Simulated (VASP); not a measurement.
# KSi54 (a cell with a defect) in VASP: single point with PBE

Aim: the single point of KSi54 (a cell with a defect) with PBE.

Program: VASP 6.6.1. These are calculated values, not measurements. Logs are shortened: lines on timing, memory, paths and dates and some standing lists are left out, and cuts for length are marked.

### 1 The cell of the first run

The cell holds a defect, 55 atoms: a = 11.604 Å, b = 11.604 Å, c = 11.604 Å, α = 60.00°, β = 60.00°, γ = 60.00°.

### 2 Single point, PBE

File INCAR:

```
PREC = Accurate ; ENCUT = 520
EDIFF = 1E-6 ; ISMEAR = 0
SIGMA = 0.02 ; LREAL = Auto
LASPH = True ; NELM = 60
ALGO = Normal ; ISIF = 2
LWAVE = False ; LCHARG = False
GGA = PE ; NELECT = 224.0
NBANDS = 146 ; LUSENCCL = False
```

File KPOINTS:

```
Automatic mesh
0
Gamma
  2 2 2
```

File POSCAR:

```
KSi54
1.0
    8.2051406440      0.0000000000      8.2051406440
    8.2051406440      8.2051406440      0.0000000000
    0.0000000000      8.2051406440      8.2051406440
Si K
54 1
Direct
    0.2447204243      0.2447234712      0.2446581463
    0.2556417484      0.5629220388      0.2555798360
    0.2507983823      0.9096748397      0.2507375668
    0.5629179560      0.2556447343      0.2555805063
    0.5834901201      0.5834931670      0.2507131309
    0.5829686178      0.9163224406      0.2503721251
    0.9096714881      0.2508018557      0.2507372621
    0.9163196984      0.5829714818      0.2503720642
    0.9030808638      0.9030847637      0.2809841537
    0.2556421749      0.2556447343      0.5628570186
    0.2507750433      0.5834929232      0.5834286952
    0.2504337938      0.9163231718      0.5829064616
    0.5834901811      0.2507774198      0.5834289999
    0.5832428361      0.5832457611      0.5831817768
    0.5822467533      0.9171057300      0.5821855721
    0.9163203687      0.2504367188      0.5829068273
    0.9171035362      0.5822493126      0.5821847190
    0.9176908510      0.9176940197      0.5891418209
    0.2507977729      0.2508015510      0.9096108554
    0.2504330625      0.5829712990      0.9162579688
    0.2810448474      0.9030841544      0.9030210232
    0.5829688006      0.2504360485      0.9162579078
    0.5822467533      0.5822499220      0.9170413801
    0.5892025755      0.9176945682      0.9176300964
    0.9030800106      0.2810492349      0.9030207795
    0.9176907291      0.5892066583      0.9176294261
    0.9221163083      0.9221191115      0.9220536647
    0.1612076572      0.1612116790      0.1611474510
    0.1656341505      0.4941244369      0.1655724818
    0.1802460877      0.8022808853      0.1801833222
    0.4941213900      0.1656369536      0.1655723599
    0.5010784919      0.5010814169      0.1661604059
    0.5003548602      0.8328944373      0.1669444875
    0.8022764369      0.1802488299      0.1801846018
    0.8328912686      0.5003585165      0.1669437563
    0.8325250348      0.8325280816      0.1735930025
    0.1656347598      0.1656376848      0.4940589901
    0.1662223183      0.5010816607      0.5010168233
    0.1670052421      0.8328938889      0.5002942275
    0.5010789185      0.1662245730      0.5010171280
    0.5000822872      0.5000846028      0.5000204967
    0.4998349423      0.8325530660      0.4997735173
    0.8328913295      0.1670084109      0.5002941056
    0.8325501410      0.4998377454      0.4997732736
    0.8276844718      0.8276869093      0.5203430002
    0.1802463924      0.1802479767      0.8022156214
    0.1670049374      0.5003580290      0.8328295999
    0.1736541836      0.8325284473      0.8324633661
    0.5003543118      0.1670087765      0.8328302703
    0.4998346376      0.4998375626      0.8324892645
    0.5204039986      0.8276874577      0.8276232297
    0.8325256442      0.1736572305      0.8324636099
    0.8276842281      0.5204079595      0.8276221938
    0.8386037849      0.8386078068      0.8385427257
    0.0416639415      0.0416688165      0.0416032479
```

Potentials or basis: VASP PAW PBE potentials, release 64 (Si, K_sv).

Launch:

```sh
$ cat potpaw_PBE.64/Si/POTCAR potpaw_PBE.64/K_sv/POTCAR > POTCAR
$ mpirun -np 1 vasp_std > vasp.out
```

OUTCAR:

```text
PREC = Accurate
   ENCUT = 520
   EDIFF = 1E-6
   ISMEAR = 0
   LREAL = Auto
   LASPH = True
   NELM = 60
   ISIF = 2
   GGA = PE
   NELECT = 224.0

 ion  position               nearest neighbor table
   1  0.245  0.245  0.245-  37 2.36  31 2.36  29 2.36  28 2.37
   2  0.256  0.563  0.256-  30 2.27  32 2.33  38 2.33  29 2.36
   3  0.251  0.910  0.251-  33 2.37  39 2.37  30 2.37  28 2.39
   4  0.563  0.256  0.256-  34 2.27  40 2.33  32 2.33  31 2.36
   5  0.583  0.583  0.251-  41 2.36  32 2.36  35 2.36  33 2.36
   6  0.583  0.916  0.250-  42 2.36  31 2.36  33 2.36  36 2.37
   7  0.910  0.251  0.251-  35 2.37  43 2.37  34 2.37  28 2.39
   8  0.916  0.583  0.250-  44 2.36  29 2.36  35 2.36  36 2.37
   9  0.903  0.903  0.281-  45 2.27  36 2.37  55 2.56  34 2.63  30 2.63
  10  0.256  0.256  0.563-  46 2.27  40 2.33  38 2.33  37 2.36
  11  0.251  0.583  0.583-  41 2.36  38 2.36  47 2.36  39 2.36
  12  0.250  0.916  0.583-  42 2.36  37 2.36  39 2.36  48 2.37
  13  0.583  0.251  0.583-  41 2.36  40 2.36  43 2.36  49 2.36
  14  0.583  0.583  0.583-  42 2.36  44 2.36  50 2.36  41 2.36
  15  0.582  0.917  0.582-  51 2.33  45 2.33  40 2.36  42 2.36
  16  0.916  0.250  0.583-  44 2.36  37 2.36  43 2.36  52 2.37
  17  0.917  0.582  0.582-  53 2.33  45 2.33  38 2.36  44 2.36
[... 22 lines left out ...]
  40  0.501  0.166  0.501-   4 2.33  10 2.33  15 2.36  13 2.36
  41  0.500  0.500  0.500-  13 2.36  11 2.36   5 2.36  14 2.36
  42  0.500  0.833  0.500-  14 2.36  15 2.36  12 2.36   6 2.36
  43  0.833  0.167  0.500-  13 2.36  18 2.36  16 2.36   7 2.37
  44  0.833  0.500  0.500-  14 2.36  17 2.36  16 2.36   8 2.36
  45  0.828  0.828  0.520-   9 2.27  17 2.33  15 2.33  18 2.36
  46  0.180  0.180  0.802-  10 2.27  19 2.37  55 2.56  21 2.63  25 2.63
  47  0.167  0.500  0.833-  11 2.36  26 2.36  20 2.36  19 2.37
  48  0.174  0.833  0.832-  12 2.37  20 2.37  21 2.37  27 2.39
  49  0.500  0.167  0.833-  13 2.36  24 2.36  22 2.36  19 2.37
  50  0.500  0.500  0.832-  14 2.36  23 2.36  22 2.36  20 2.36
  51  0.520  0.828  0.828-  21 2.27  23 2.33  15 2.33  24 2.36
  52  0.833  0.174  0.832-  16 2.37  22 2.37  25 2.37  27 2.39
  53  0.828  0.520  0.828-  25 2.27  23 2.33  17 2.33  26 2.36
  54  0.839  0.839  0.839-  18 2.36  26 2.36  24 2.36  27 2.37
  55  0.042  0.042  0.042-  25 2.56  21 2.56   9 2.56  34 2.56  46 2.56  30 2.56  28 3.40  27 3.40

  LATTYP: Found a face centered cubic cell.
 ALAT       =    16.4102812880

  Lattice vectors:

 A1 = (   8.2051406440,   0.0000000000,   8.2051406440)
 A2 = (   8.2051406440,   8.2051406440,   0.0000000000)
 A3 = (   0.0000000000,   8.2051406440,   8.2051406440)

Analysis of symmetry for initial positions (statically):
=====================================================================
 Subroutine PRICEL returns:
 Original cell was already a primitive cell.

 Routine SETGRP: Setting up the symmetry group for a
 face centered cubic supercell.

 Subroutine GETGRP returns: Found 12 space group operations
 (whereof  2 operations were pure point group operations)
 out of a pool of 48 trial point group operations.

The static configuration has the point symmetry C_1h.
 The point group associated with its full space group is D_3d.

Analysis of symmetry for dynamics (positions and initial velocities):
=====================================================================
 Subroutine PRICEL returns:
 Original cell was already a primitive cell.

 Routine SETGRP: Setting up the symmetry group for a
 face centered cubic supercell.

 Subroutine GETGRP returns: Found 12 space group operations
 (whereof  2 operations were pure point group operations)
 out of a pool of 48 trial point group operations.

The dynamic configuration has the point symmetry C_1h.
 The point group associated with its full space group is D_3d.

 Subroutine INISYM returns: Found 12 space group operations
 (whereof  2 operations are pure point group operations),
 and found     1 'primitive' translations

----------------------------------------------------------------------------------------

                                     Primitive cell

  volume of cell :    1104.8112

  direct lattice vectors                    reciprocal lattice vectors
     8.205140644  0.000000000  8.205140644     0.060937408 -0.060937408  0.060937408
     8.205140644  8.205140644  0.000000000     0.060937408  0.060937408 -0.060937408
     0.000000000  8.205140644  8.205140644    -0.060937408  0.060937408  0.060937408

[... 123 lines left out ...]
 Grid dimensions read from file:
 generate k-points for:    2    2    2

 Generating k-lattice:

  Cartesian coordinates                     Fractional coordinates (reciprocal lattice)
     0.030468704 -0.030468704  0.030468704     0.500000000  0.000000000  0.000000000
     0.030468704  0.030468704 -0.030468704     0.000000000  0.500000000  0.000000000
    -0.030468704  0.030468704  0.030468704     0.000000000  0.000000000  0.500000000

  Length of vectors
     0.052773343  0.052773343  0.052773343

  Shift w.r.t. Gamma in fractional coordinates (k-lattice)
     0.000000000  0.000000000  0.000000000

 Subroutine IBZKPT returns following result:
 ===========================================

 Found      4 irreducible k-points:

 Following reciprocal coordinates:
            Coordinates               Weight
  0.000000  0.000000  0.000000      1.000000
  0.500000  0.000000  0.000000      3.000000
  0.500000  0.500000  0.500000      1.000000
  0.500000  0.500000  0.000000      3.000000
   k-points           NKPTS =      4   k-points in BZ     NKDIM =      4   number of bands    NBANDS=    146
   number of dos      NEDOS =    301   number of ions     NIONS =     55
   total plane-waves  NPLWV = 729000
   dimension x,y,z NGX =    90 NGY =   90 NGZ =   90
   dimension x,y,z NGXF=   180 NGYF=  180 NGZF=  180
   ions per type =              54   1
   NGX,Y,Z   is equivalent  to a cutoff of  12.89, 12.89, 12.89 a.u.
   NGXF,Y,Z  is equivalent  to a cutoff of  25.79, 25.79, 25.79 a.u.
 SYSTEM =  unknown system
   PREC   = accura    normal or accurate (medium, high low for compatibility)
   ISTART =      0    job   : 0-new  1-cont  2-samecut
   ICHARG =      2    charge: 1-file 2-atom 10-const
   ISPIN  =      1    spin polarized calculation?
   LNONCOLLINEAR =      F non collinear calculations
   LSORBIT =      F    spin-orbit coupling
   LASPH  =      T    aspherical Exc in radial PAW
   ENCUT  =  520.0 eV  38.22 Ry    6.18 a.u.  21.58 21.58 21.58*2*pi/ulx,y,z
   NELM   =     60;   NELMIN=  2; NELMDL= -5     # of ELM steps
   EDIFF  = 0.1E-05   stopping-criterion for ELM
   LREAL  =      T    real-space projection
   EDIFFG = 0.1E-04   stopping-criterion for IOM
   NSW    =      0    number of steps for IOM
   IBRION =     -1    ionic relax: 0-MD 1-quasi-New 2-CG
   NFREE  =      0    steps in history (QN), initial steepest desc. (CG)
   ISIF   =      2    stress and relaxation
   ISYM   =      2    0-nonsym 1-usesym 2-fastsym
   POTIM  = 0.5000    time-step for ionic-motion
   TEBEG  =    0.0;   TEEND  =   0.0 temperature during run
   PSTRESS=    0.0 pullay stress
   NELECT =     224.0000    total number of electrons
   NUPDOWN=      -1.0000    fix difference up-down
   EMIN   =  10.00;   EMAX   =-10.00  energy-range for DOS
   EFERMI =   0.00;   METHOD = LEGACY
   ISMEAR =     0;   SIGMA  =   0.02  broadening in eV -4-tet -1-fermi 0-gaus
   EFERMI_NEDOS =   21; number of points for ismear=-14 and -15
   IALGO  =     38    algorithm
   IMIX   =      4    mixing-type and parameters
     AMIX     =   0.40;   BMIX     =  1.00
     AMIX_MAG =   1.60;   BMIX_MAG =  1.00
  volume/ion in A,a.u.               =      20.09       135.56
  Fermi-wavevector in a.u.,A,eV,Ry     =   0.961748  1.817441 12.584845  0.924960
  Thomas-Fermi vector in A             =   2.091147
   LORBIT       =      0    0 simple, 1 ext, 2 COOP (PROOUT), +10 PAW based schemes
   GGA     = PE    functional components
   LHFCALC =     F    Hartree Fock is set to
   AEXX    =    0.0000 exact exchange contribution
   IVDW    =     0    specifies the selected vdW correction
   LEPSILON=     F    determine dielectric tensor
   LRPA    =     F    only Hartree local field effects (RPA)
 non-spin polarized calculation
 Gauss-broadening in eV      SIGMA  =   0.02
  energy-cutoff  :      520.00
  volume of cell :     1104.81
 maximum number of plane-waves:     29794
 NGX is ok and might be reduce to    90

 number of electron     224.0000011 magnetization

 Free energy of the ion-electron system (eV)
  ---------------------------------------------------
  ext. energy  EPLUGINS =         0.00000000
  ---------------------------------------------------
  free energy    TOTEN  =      -293.71518900 eV

  energy without entropy =     -293.71518900  energy(sigma->0) =     -293.71518900

 E-fermi :   5.8288     XC(G=0):  -9.3908

 val. band max:        5.6842968660   @ k =   0.0000   0.0000   0.0000
 cond. band min:       6.2847734737   @ k =   0.0000   0.0000   0.0000
 fundamental gap:      0.6004766077
 Fermi energy:         5.8287519639

 k-point     1 :       0.0000    0.0000    0.0000
  band No.  band energies     occupation
      1     -24.3905      2.00000
      2      -8.7802      2.00000
      3      -8.7802      2.00000
      4      -8.0017      2.00000
      5      -6.1096      2.00000
      6      -4.8865      2.00000
[... 497 lines left out ...]
    123       7.7484      0.00000
    124       7.8095      0.00000
 [bands above 124 left out]

------------------------ aborting loop because EDIFF is reached ----------------------------------------

  FORCE on cell =-STRESS in cart. coord.  units (eV):
  Direction    XX          YY          ZZ          XY          YZ          ZX
  --------------------------------------------------------------------------------------
  -------------------------------------------------------------------------------------
  Total        6.5293721      6.5293721      6.5293721     -6.5583756     -6.5583756     -6.5583756
  in kB        9.4687776      9.4687776      9.4687776     -9.5108379     -9.5108379     -9.5108379
  external PRESSURE =       9.4687776 kB  Pullay stress =       0.0000000 kB

 VOLUME and BASIS-vectors are now :
 -----------------------------------------------------------------------------
  energy-cutoff  :      520.00
  volume of cell :     1104.81
      direct lattice vectors                 reciprocal lattice vectors
     8.205140644  0.000000000  8.205140644     0.060937408 -0.060937408  0.060937408
     8.205140644  8.205140644  0.000000000     0.060937408  0.060937408 -0.060937408
     0.000000000  8.205140644  8.205140644    -0.060937408  0.060937408  0.060937408

 POSITION                                       TOTAL-FORCE (eV/Angst)
 -----------------------------------------------------------------------------------
      4.01596      4.01545      4.01542        -0.006315     -0.006315     -0.006315
      6.71643      6.71592      4.19465         0.000175      0.000175     -0.010709
      9.52185      9.52135      4.11517         0.004681      0.004681      0.018811
      6.71642      4.19467      6.71590         0.000175     -0.010709      0.000175
      9.57526      6.84478      6.84476         0.008017      0.000678      0.000678
     12.30189      9.57289      6.83768        -0.003359      0.001933      0.003985
[... 47 lines left out ...]
     13.76176     13.76126     13.76122         0.006315      0.006315      0.006315
      0.68376      0.68326      0.68322        -0.000000     -0.000000      0.000000
 -----------------------------------------------------------------------------------
    total drift:                                0.052983      0.091760      0.120960

  FREE ENERGIE OF THE ION-ELECTRON SYSTEM (eV)
  ---------------------------------------------------
  free  energy   TOTEN  =      -293.7151890021 eV

  energy  without entropy=     -293.7151890021  energy(sigma->0) =     -293.71518900
```

Wall time 2.3 min (1 × NVIDIA H100 80GB with 1 thread of AMD EPYC 7R13 (Zen 3), shared host); peak memory 2.1 GiB.

Results:

```yaml
Free_energy: -293.7152 eV
Largest_force: 0.035 eV/Å
```

Forces in eV/Å, atoms in the order of the input:
```
Si  -0.006 -0.006 -0.006
Si   0.000  0.000 -0.011
Si   0.005  0.005  0.019
Si   0.000 -0.011  0.000
Si   0.008  0.001  0.001
Si  -0.003  0.002  0.004
Si   0.005  0.019  0.005
Si  -0.003  0.004  0.002
Si  -0.034 -0.004 -0.004
Si  -0.011  0.000  0.000
Si   0.001  0.008  0.001
Si   0.002 -0.003  0.004
Si   0.001  0.001  0.008
Si   0.000  0.000  0.000
Si   0.000  0.000 -0.006
Si   0.002  0.004 -0.003
Si   0.000 -0.006  0.000
Si  -0.004  0.001  0.001
Si   0.019  0.005  0.005
Si   0.004 -0.003  0.002
Si  -0.004 -0.034 -0.004
Si   0.004  0.002 -0.003
Si  -0.006  0.000  0.000
Si   0.001 -0.004  0.001
Si  -0.004 -0.004 -0.034
Si   0.001  0.001 -0.004
Si  -0.007 -0.007 -0.007
Si   0.007  0.007  0.007
Si  -0.001 -0.001  0.004
Si   0.004  0.004  0.034
Si  -0.001  0.004 -0.001
Si   0.006  0.000  0.000
Si  -0.004 -0.002  0.003
Si   0.004  0.034  0.004
Si  -0.004  0.003 -0.002
Si  -0.019 -0.005 -0.005
Si   0.004 -0.001 -0.001
Si   0.000  0.006  0.000
Si  -0.002 -0.004  0.003
Si   0.000  0.000  0.006
Si   0.000  0.000  0.000
Si  -0.001 -0.001 -0.008
Si  -0.002  0.003 -0.004
Si  -0.001 -0.008 -0.001
Si   0.011  0.000  0.000
Si   0.034  0.004  0.004
Si   0.003 -0.004 -0.002
Si  -0.005 -0.019 -0.005
Si   0.003 -0.002 -0.004
Si  -0.008 -0.001 -0.001
Si   0.000  0.011  0.000
Si  -0.005 -0.005 -0.019
Si   0.000  0.000  0.011
Si   0.006  0.006  0.006
K    0.000  0.000  0.000
```

Caveat: the cell carries a net charge on a neutralising background, which shifts energy and pressure; the cell is charged against a uniform background, so pressure and absolute levels hang on convention.
